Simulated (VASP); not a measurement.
A run of VASP 6.6.1 is set up as follows.

INCAR

```
SYSTEM = ScGaSe
PREC = Accurate
ENCUT = 520
EDIFF = 1E-6
ISMEAR = 0
SIGMA = 0.1
LREAL = .FALSE.
LASPH = .TRUE.
NELM = 60
ALGO = Normal
ISIF = 2
LWAVE = .FALSE.
LCHARG = .TRUE.
GGA = PE
LELF = .TRUE.
LVHAR = .TRUE.
NBANDS = 39
```

Contents of KPOINTS:

```
regular mesh
0
G
  6 6 2
  0 0 0
```

File POSCAR:

```
ScGaSe
1.0
    4.3854289400      0.0000000000      0.0000000000
   -2.1927144700      3.7978928700      0.0000000000
    0.0000000000      0.0000000000      8.4402452000
Sc Ga Se
2 2 2
Direct
    0.6666666700      0.3333333300      0.2500000000
    0.3333333300      0.6666666700      0.7500000000
    0.0000000000      0.0000000000      0.5000000000
    0.0000000000      0.0000000000      0.0000000000
    0.3333333300      0.6666666700      0.2500000000
    0.6666666700      0.3333333300      0.7500000000
```

Potentials or basis: VASP PAW PBE potentials, release 64 (Sc_sv, Ga_d, Se).

Run with:

```sh
$ cat potpaw_PBE.64/Sc_sv/POTCAR potpaw_PBE.64/Ga_d/POTCAR potpaw_PBE.64/Se/POTCAR > POTCAR
$ mpirun -np 1 vasp_std > vasp.out
```

Question: What does it give for the band gap on the k mesh?

Answer: Zero (bands 30 and 31 overlap by 1.42 eV).

Question: What does it give for the pressure?

Answer: 3.1 GPa.

Stress tensor (GPa, compression positive):
```
 5.12  0.00  0.00
 0.00  5.12  0.00
 0.00  0.00 -1.01
```

Caveat: the k points lie up to 0.37 Å⁻¹ apart, too coarse for converged energies and pressures of a metal.

Timing: the PBE single point behind this (6 atoms in its input) took 74 s (wall time) on one MPI rank of AMD EPYC 9R45 (Zen 5). The host was shared, so the time is rough.
